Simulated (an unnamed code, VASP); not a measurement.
**SiO2 in VASP and in the unnamed code**

```
Si O
1.0
     7.16544    0.00000    0.00000
     0.00000    7.16544    0.00000
     0.00000    0.00000    8.62000
Si O
12 24
Direct
  0.45545 0.45545 0.00000
  0.04455 0.95545 0.25000
  0.54455 0.54455 0.50000
  0.95545 0.04455 0.75000
  0.34995 0.13160 0.15752
  0.36840 0.84995 0.40752
  0.65005 0.86840 0.65752
  0.63160 0.15005 0.90752
  0.84995 0.36840 0.59248
  0.86840 0.65005 0.34248
  0.15005 0.63160 0.09248
  0.13160 0.34995 0.84248
  0.41770 0.34738 0.17026
  0.15262 0.91770 0.42026
  0.58230 0.65262 0.67026
  0.84738 0.08230 0.92026
  0.91770 0.15262 0.57974
  0.65262 0.58230 0.32974
  0.08230 0.84738 0.07974
  0.34738 0.41770 0.82974
  0.12472 0.15813 0.19804
  0.34187 0.62472 0.44804
  0.87528 0.84187 0.69804
  0.65813 0.37528 0.94804
  0.62472 0.34187 0.55196
  0.84187 0.87528 0.30196
  0.37528 0.65813 0.05196
  0.15813 0.12472 0.80196
  0.42511 0.94703 0.24433
  0.55297 0.92511 0.49433
  0.57489 0.05297 0.74433
  0.44703 0.07489 0.99433
  0.92511 0.55297 0.50567
  0.05297 0.57489 0.25567
  0.07489 0.44703 0.00567
  0.94703 0.42511 0.75567
```

Change from the starting cell: x and y stretched by -4 %, ions relaxed.

Alike in both runs: functional PBE; k mesh 3 × 3 × 3; occupations fermi-dirac, width 0.02 eV; no spin polarisation.

The unnamed code relaxed the structure, and its values are those at the end. VASP's run is a single point on that final structure, the one shown.

|  | VASP | unnamed code |
| --- | --- | --- |
| version | VASP 6.6.1 | unnamed code |
| potentials or method | VASP PAW PBE potentials, release 64 (Si, O) | plane-wave PAW, scalar-relativistic |
| plane-wave cutoff (eV) | 520 | 420 |
| valence electrons in the cell | 192 | 192 |

The unnamed code gave:

```
gap on the k mesh at the Fermi level (eV) : 4.75
pressure (GPa)                            : 11.9
rms of the force components (eV/Å)        : 0.008
```

Estimate VASP's values.

gap on the k mesh at the Fermi level (eV): 4.74; pressure (GPa): 12.3; rms of the force components (eV/Å): 0.022.

The unnamed code's warnings: stress scf threshold loose.

Cost of the runs:

- unnamed code: 82 s of wall time on 4 threads of an Intel Xeon 6975P-C (Granite Rapids), started by `dft run input.yaml --threads 4 --pin off --max-ram 8192MiB --backend cpu --events-out ev --progress --plain --runs-dir out`.

Each time is that of a single run on a shared host, so it is rough. The unnamed code's time covers its whole relaxation, of 14 steps. The unnamed code was a development build.
